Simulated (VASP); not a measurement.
WS2 (g.a), 3 atoms in the cell. The cell holds a slab with vacuum, 3 atoms: a = 3.150 Å, b = 3.150 Å, c = 24.540 Å, α = 90.00°, β = 90.00°, γ = 120.00°. 

```yaml
Program: VASP 6.6.1
Task: single point
Functional: PBEsol
Dispersion: D3(BJ)
Potentials_or_basis: VASP PAW PBE potentials, release 64 (S, W_sv)
Cutoff: 400 eV
k_mesh: 12 × 12 × 1
Occupations: gaussian, width 0.04 eV
Spin: no spin polarisation
Dipole_correction: yes
Further_INCAR_settings: ALGO = Normal; EDIFF = 1e-06; NBANDS = 20; NELMDL = -8
```

Potentials or basis: VASP PAW PBE potentials, release 64 (S, W_sv).

The run is started by

```console
$ cat potpaw_PBE.64/S/POTCAR potpaw_PBE.64/W_sv/POTCAR > POTCAR
$ mpirun -np 1 vasp_std > vasp.out
```

Hardware: 1 thread of Intel(R) Xeon(R) 6975P-C (Granite Rapids) (shared host).

Question: Estimate the wall time of this run.

Answer: Wall time 41 s on 1 thread of Intel(R) Xeon(R) 6975P-C (Granite Rapids) (shared host), peak memory 0.31 GiB. Counts: scf iterations 25, k points 19.
